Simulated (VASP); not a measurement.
Set up this calculation in VASP 6.6.1, as the native input.

| Property | Result |
| --- | --- |
| Task | single point |
| Functional | PBE |
| Potentials or basis | VASP PAW PBE potentials, release 64 (W_sv) |
| Cutoff | 400 eV |
| k mesh | 11 × 11 × 1 |
| Occupations | fermi-dirac, width 0.08 eV |
| Spin | no spin polarisation |
| Dipole correction | yes |
| k mesh for the DOS | 17 × 17 × 1 |
| Occupations for the DOS | tetrahedron |
| Further INCAR settings | ALGO = Normal; EDIFF = 1e-06; NBANDS = 51; NELMDL = -8 |

W, a slab with vacuum:

```
W
1.0
     3.18342    0.00000    0.00000
     0.00000    3.18342    0.00000
     0.00000    0.00000   23.95850
W
6
Direct
  0.25000 0.25000 0.33391
  0.75000 0.75000 0.40035
  0.25000 0.25000 0.46678
  0.75000 0.75000 0.53322
  0.25000 0.25000 0.59965
  0.75000 0.75000 0.66609
```

One way to write it, as run:

POSCAR

```
W
1.0
    3.1834185691      0.0000000000      0.0000000000
    0.0000000000      3.1834185691      0.0000000000
    0.0000000000      0.0000000000     23.9585000000
W
6
Direct
    0.2500000000      0.2500000000      0.3339097518
    0.7500000000      0.7500000000      0.4003458511
    0.2500000000      0.2500000000      0.4667819504
    0.7500000000      0.7500000000      0.5332180496
    0.2500000000      0.2500000000      0.5996541489
    0.7500000000      0.7500000000      0.6660902482
```

INCAR.step1

```
SYSTEM = W
PREC = Accurate
ENCUT = 400
EDIFF = 1E-6
ISMEAR = -1
SIGMA = 0.08
LREAL = .FALSE.
LASPH = .TRUE.
NELM = 120
ALGO = Normal
ISIF = 2
LWAVE = .FALSE.
LCHARG = .TRUE.
LMAXMIX = 4
LDIPOL = .TRUE.
IDIPOL = 3
DIPOL = 0.5 0.5 0.500
GGA = PE
NBANDS = 51
GGA_COMPAT = .FALSE.
NEDOS = 2001
LORBIT = 11
NELMDL = -8
```

KPOINTS.step1

```
regular mesh
0
G
  11 11 1
  0 0 0
```

INCAR.step2

```
SYSTEM = W
PREC = Accurate
ENCUT = 400
EDIFF = 1E-6
ISMEAR = -5
SIGMA = 0.08
LREAL = .FALSE.
LASPH = .TRUE.
NELM = 120
ALGO = Normal
ISIF = 2
LWAVE = .FALSE.
LCHARG = .FALSE.
LMAXMIX = 4
LDIPOL = .TRUE.
IDIPOL = 3
DIPOL = 0.5 0.5 0.500
GGA = PE
LORBIT = 11
NBANDS = 51
NEDOS = 1001
ICHARG = 11
GGA_COMPAT = .FALSE.
NELMDL = -8
```

KPOINTS.step2

```
regular mesh
0
G
  17 17 1
  0 0 0
```

Potentials or basis: VASP PAW PBE potentials, release 64 (W_sv).

Command:

```console
$ cat potpaw_PBE.64/W_sv/POTCAR > POTCAR
$ cp INCAR.step1 INCAR
$ cp KPOINTS.step1 KPOINTS
$ mpirun -np 1 vasp_std > vasp.out
$ cp INCAR.step2 INCAR
$ cp KPOINTS.step2 KPOINTS
$ mpirun -np 1 vasp_std > vasp.out
```

Results of the run:

The valence electrons inside the program's atomic spheres are W 11.84, 12.04, 12.06 (each value once).

Run time: 11 min on 1 thread of AMD EPYC 9755 128-Core Processor, with other jobs on the host, peak memory 0.39 GiB.
